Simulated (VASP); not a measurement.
# Si (Fd-3m) in VASP: further runs, part 2 of 2

VASP 6.6.1.

### 3 Electric field gradients, PBE

INCAR reads:

```
PREC = Accurate
ENCUT = 520
EDIFF = 1E-8
ISMEAR = -1
SIGMA = 0.05
LREAL = F
LASPH = T
NELM = 60
ALGO = Normal
ISIF = 2
LWAVE = F
LCHARG = F
GGA = PE
LEFG = T
NBANDS = 11
```

KPOINTS reads:

```
regular mesh
0
Gamma
  4 4 4
```

POSCAR reads:

```
Si
1.0
    0.0000000000      2.7349159646      2.7349159646
    2.7349159646      0.0000000000      2.7349159646
    2.7349159646      2.7349159646      0.0000000000
Si
2
Direct
    0.0000000000      0.0000000000      0.0000000000
    0.2500000000      0.2500000000      0.2500000000
```

Potentials or basis: VASP PAW PBE potentials, release 64 (Si).

Launch:

```
$ cat potpaw_PBE.64/Si/POTCAR > POTCAR
$ mpirun -np 1 vasp_std > vasp.out
```

OUTCAR:

```text
PREC = Accurate
   ENCUT = 520
   EDIFF = 1E-8
   ISMEAR = -1
   LREAL = F
   LASPH = T
   NELM = 60
   ISIF = 2
   GGA = PE

 ion  position               nearest neighbor table
   1  0.000  0.000  0.000-   2 2.37   2 2.37   2 2.37   2 2.37
   2  0.250  0.250  0.250-   1 2.37   1 2.37   1 2.37   1 2.37

  LATTYP: Found a face centered cubic cell.
 ALAT       =     5.4698319292

  Lattice vectors:

 A1 = (   0.0000000000,   2.7349159646,   2.7349159646)
 A2 = (   2.7349159646,   0.0000000000,   2.7349159646)
 A3 = (   2.7349159646,   2.7349159646,   0.0000000000)

Analysis of symmetry for initial positions (statically):
=====================================================================
 Subroutine PRICEL returns:
 Original cell was already a primitive cell.

 Routine SETGRP: Setting up the symmetry group for a
 face centered cubic supercell.

 Subroutine GETGRP returns: Found 48 space group operations
 (whereof 24 operations were pure point group operations)
 out of a pool of 48 trial point group operations.

The static configuration has the point symmetry T_d .
 The point group associated with its full space group is O_h .

Analysis of symmetry for dynamics (positions and initial velocities):
=====================================================================
 Subroutine PRICEL returns:
 Original cell was already a primitive cell.

 Routine SETGRP: Setting up the symmetry group for a
 face centered cubic supercell.

 Subroutine GETGRP returns: Found 48 space group operations
 (whereof 24 operations were pure point group operations)
 out of a pool of 48 trial point group operations.

The dynamic configuration has the point symmetry T_d .
 The point group associated with its full space group is O_h .

 Subroutine INISYM returns: Found 48 space group operations
 (whereof 24 operations are pure point group operations),
 and found     1 'primitive' translations

----------------------------------------------------------------------------------------

                                     Primitive cell

  volume of cell :      40.9131

  direct lattice vectors                    reciprocal lattice vectors
     0.000000000  2.734915965  2.734915965    -0.182820974  0.182820974  0.182820974
     2.734915965  0.000000000  2.734915965     0.182820974 -0.182820974  0.182820974
     2.734915965  2.734915965  0.000000000     0.182820974  0.182820974 -0.182820974

  length of vectors
     3.867755249  3.867755249  3.867755249     0.316655215  0.316655215  0.316655215

  position of ions in fractional coordinates (direct lattice)
     0.000000000  0.000000000  0.000000000
     0.250000000  0.250000000  0.250000000

  ion indices of the primitive-cell ions
   primitive index   ion index
                 1           1
                 2           2

----------------------------------------------------------------------------------------

 KPOINTS: regular mesh

[... 64 lines left out ...]
   EFERMI =   0.00;   METHOD = LEGACY
   ISMEAR =    -1;   SIGMA  =   0.05  broadening in eV -4-tet -1-fermi 0-gaus
   EFERMI_NEDOS =   21; number of points for ismear=-14 and -15
   IALGO  =     38    algorithm
   IMIX   =      4    mixing-type and parameters
     AMIX     =   0.40;   BMIX     =  1.00
     AMIX_MAG =   1.60;   BMIX_MAG =  1.00
  volume/ion in A,a.u.               =      20.46       138.05
  Fermi-wavevector in a.u.,A,eV,Ry     =   0.950205  1.795628 12.284569  0.902890
  Thomas-Fermi vector in A             =   2.078560
   LORBIT       =      0    0 simple, 1 ext, 2 COOP (PROOUT), +10 PAW based schemes
   GGA     = PE    functional components
   LHFCALC =     F    Hartree Fock is set to
   AEXX    =    0.0000 exact exchange contribution
   IVDW    =     0    specifies the selected vdW correction
   LEPSILON=     F    determine dielectric tensor
   LRPA    =     F    only Hartree local field effects (RPA)
 non-spin polarized calculation
  energy-cutoff  :      520.00
  volume of cell :       40.91
 maximum number of plane-waves:      1124
 NGX is ok and might be reduce to    30
   NGX = 15   NGY = 15   NGZ = 15

 number of electron       8.0000001 magnetization

 Free energy of the ion-electron system (eV)
  ---------------------------------------------------
  ext. energy  EPLUGINS =         0.00000000
  ---------------------------------------------------
  free energy    TOTEN  =       -10.66526670 eV

  energy without entropy =      -10.66519623  energy(sigma->0) =      -10.66523146

 E-fermi :   6.0042     XC(G=0):  -9.2980

 val. band max:        5.6535540078   @ k =   0.0000   0.0000   0.0000
 cond. band min:       6.3895978065   @ k =   0.5000   0.5000   0.0000
 fundamental gap:      0.7360437987
 Fermi energy:         6.0042276702

 k-point     1 :       0.0000    0.0000    0.0000
  band No.  band energies     occupation
      1      -6.1652      2.00000
      2       5.6536      1.99820
      3       5.6536      1.99820
      4       5.6536      1.99820
      5       8.1922      0.00000
      6       8.1922      0.00000
      7       8.1922      0.00000
      8       8.7840      0.00000
      9      13.3403      0.00000
     10      13.3403      0.00000
     11      13.5290      0.00000
[... 85 lines left out ...]
 k-point     8 :      -0.2500    0.5000    0.2500
  band No.  band energies     occupation
      1      -1.9404      2.00000
      2      -1.9404      2.00000
      3       1.8820      2.00000
      4       1.8820      2.00000
      5       9.9134      0.00000
      6       9.9134      0.00000
      7      10.5691      0.00000
      8      10.5691      0.00000
      9      16.0959      0.00000
     10      16.0959      0.00000
     11      18.5090      0.00000

------------------------ aborting loop because EDIFF is reached ----------------------------------------

  FORCE on cell =-STRESS in cart. coord.  units (eV):
  Direction    XX          YY          ZZ          XY          YZ          ZX
  --------------------------------------------------------------------------------------
  -------------------------------------------------------------------------------------
  Total        0.1311297      0.1311297      0.1311297     -0.0000000      0.0000000      0.0000000
  in kB        5.1351077      5.1351077      5.1351077     -0.0000000      0.0000000      0.0000000
  external PRESSURE =       5.1351077 kB  Pullay stress =       0.0000000 kB

 VOLUME and BASIS-vectors are now :
 -----------------------------------------------------------------------------
  energy-cutoff  :      520.00
  volume of cell :       40.91
      direct lattice vectors                 reciprocal lattice vectors
     0.000000000  2.734915965  2.734915965    -0.182820974  0.182820974  0.182820974
     2.734915965  0.000000000  2.734915965     0.182820974 -0.182820974  0.182820974
     2.734915965  2.734915965  0.000000000     0.182820974  0.182820974 -0.182820974

 POSITION                                       TOTAL-FORCE (eV/Angst)
 -----------------------------------------------------------------------------------
      0.00000      0.00000      0.00000        -0.000000      0.000000     -0.000000
      1.36746      1.36746      1.36746         0.000000     -0.000000      0.000000
 -----------------------------------------------------------------------------------
    total drift:                               -0.000000     -0.000000     -0.000000

  FREE ENERGIE OF THE ION-ELECTRON SYSTEM (eV)
  ---------------------------------------------------
  free  energy   TOTEN  =       -10.6652666953 eV

  energy  without entropy=      -10.6651962284  energy(sigma->0) =      -10.66523146

 Electric field gradients (V/A^2)
---------------------------------------------------------------------
 ion       V_xx      V_yy      V_zz      V_xy      V_xz      V_yz
---------------------------------------------------------------------
   1      -0.000    -0.000    -0.000     0.000     0.000     0.000
   2      -0.000    -0.000    -0.000     0.000     0.000     0.000
---------------------------------------------------------------------

 Electric field gradients after diagonalization (V/A^2)
 (convention: |V_zz| > |V_xx| > |V_yy|)
----------------------------------------------------------------------
 ion       V_xx      V_yy      V_zz     asymmetry (V_yy - V_xx)/ V_zz
----------------------------------------------------------------------
   1      -0.000    -0.000     0.000       0.000
   2      -0.000    -0.000     0.000       0.000
----------------------------------------------------------------------

           NMR quadrupolar parameters

 Cq : quadrupolar parameter    Cq=e*Q*V_zz/h
 eta: asymmetry parameters     (V_yy - V_xx)/ V_zz
 Q  : nuclear electric quadrupole moment in mb (millibarn)
----------------------------------------------------------------------
 ion       Cq(MHz)       eta       Q (mb)
----------------------------------------------------------------------
   1       0.000       0.000       1.000
   2       0.000       0.000       1.000
----------------------------------------------------------------------
```

stdout:

```text
POSCAR found type information on POSCAR Si
 POSCAR found :  1 types and       2 ions
 scaLAPACK will be used
 LDA part: xc-table for (Slater+PW92), standard interpolation
 POSCAR, INCAR and KPOINTS ok, starting setup
 FFT: planning ... GRIDC
 FFT: planning ... GRID_SOFT
 FFT: planning ... GRID
 WAVECAR not read
 entering main loop
ion   1

ion   2
```

It took 4.1 s on 1 thread of Intel Xeon 6975P-C (Granite Rapids), shared host; peak memory 0.15 GiB.

What came out:

* Free energy: -10.6653 eV
* Pressure: 0.5 GPa
* Band gap on the k mesh: 0.74 eV, indirect (least direct gap 2.54 eV)

Caveat: the k points lie up to 0.50 Å⁻¹ apart; without QUAD_EFG the Cq values of the log hold for a quadrupole moment of 1 mb, not for the nuclei. A k mesh can miss the band edges.

### 4 Electric field gradients, PBE

INCAR reads:

```
ALGO = Normal
EDIFF = 1E-8
ENCUT = 520
GGA = PE
ISIF = 2
ISMEAR = -1
LASPH = True
LCHARG = False
LEFG = True
LREAL = False
LWAVE = False
NBANDS = 11
NELM = 100
PREC = Accurate
SIGMA = 0.05
```

KPOINTS reads:

```
k-points
0
Gamma
  6 6 6
```

POSCAR is that of step 3.

Potentials or basis: VASP PAW PBE potentials, release 64 (Si).

Launch:

```
$ cat potpaw_PBE.64/Si/POTCAR > POTCAR
$ mpirun -np 1 vasp_std > vasp.out
```

OUTCAR:

```text
EDIFF = 1E-8
   ENCUT = 520
   GGA = PE
   ISIF = 2
   ISMEAR = -1
   LASPH = True
   LREAL = False
   NELM = 100
   PREC = Accurate

 ion  position               nearest neighbor table
   1  0.000  0.000  0.000-   2 2.37   2 2.37   2 2.37   2 2.37
   2  0.250  0.250  0.250-   1 2.37   1 2.37   1 2.37   1 2.37

  LATTYP: Found a face centered cubic cell.
 ALAT       =     5.4698319292

  Lattice vectors:

 A1 = (   0.0000000000,   2.7349159646,   2.7349159646)
 A2 = (   2.7349159646,   0.0000000000,   2.7349159646)
[... 428 lines left out ...]
  free  energy   TOTEN  =       -10.8263532154 eV

  energy  without entropy=      -10.8263277072  energy(sigma->0) =      -10.82634046

 Electric field gradients (V/A^2)
---------------------------------------------------------------------
 ion       V_xx      V_yy      V_zz      V_xy      V_xz      V_yz
---------------------------------------------------------------------
   1      -0.000     0.000    -0.000     0.000     0.000     0.000
   2      -0.000     0.000    -0.000     0.000     0.000     0.000
---------------------------------------------------------------------

 Electric field gradients after diagonalization (V/A^2)
 (convention: |V_zz| > |V_xx| > |V_yy|)
----------------------------------------------------------------------
 ion       V_xx      V_yy      V_zz     asymmetry (V_yy - V_xx)/ V_zz
----------------------------------------------------------------------
   1      -0.000    -0.000     0.000       0.000
   2      -0.000    -0.000     0.000       0.000
----------------------------------------------------------------------

           NMR quadrupolar parameters

 Cq : quadrupolar parameter    Cq=e*Q*V_zz/h
 eta: asymmetry parameters     (V_yy - V_xx)/ V_zz
 Q  : nuclear electric quadrupole moment in mb (millibarn)
----------------------------------------------------------------------
 ion       Cq(MHz)       eta       Q (mb)
----------------------------------------------------------------------
   1       0.000       0.000       1.000
   2       0.000       0.000       1.000
----------------------------------------------------------------------
```

stdout:

```text
POSCAR found type information on POSCAR Si
 POSCAR found :  1 types and       2 ions
 scaLAPACK will be used
 LDA part: xc-table for (Slater+PW92), standard interpolation
 POSCAR, INCAR and KPOINTS ok, starting setup
 FFT: planning ... GRIDC
 FFT: planning ... GRID_SOFT
 FFT: planning ... GRID
 WAVECAR not read
 entering main loop
ion   1

ion   2
```

Run time: 5.4 s. Hardware: 1 thread of Intel Xeon 6975P-C (Granite Rapids), shared host; peak memory 0.15 GiB.

What came out:

- Free energy: -10.8264 eV
- Pressure: 0.0 GPa
- Band gap on the k mesh: 0.75 eV, indirect (least direct gap 2.55 eV)

Caveat: without QUAD_EFG the Cq values of the log hold for a quadrupole moment of 1 mb, not for the nuclei. A k mesh can miss the band edges.

### 5 Summary

```tsv
task	k mesh	k mesh for the DOS	occupations for the DOS	gap on the mesh (eV)	pressure (GPa)
density of states	13 × 13 × 13	20 × 20 × 20	tetrahedron	-	-
electric field gradients	4 × 4 × 4	-	-	0.74	0.5
electric field gradients	6 × 6 × 6	-	-	0.75	0.0
```

Alike in all rows: level PBE; potentials or basis VASP PAW PBE potentials, release 64 (Si); no spin polarisation; cell as given; cutoff (eV) 520; smearing fermi-dirac 0.05 eV.

Caveats: some runs use coarse meshes.

Total energies depend on the potentials used, so only differences within one code and one set of settings carry meaning.
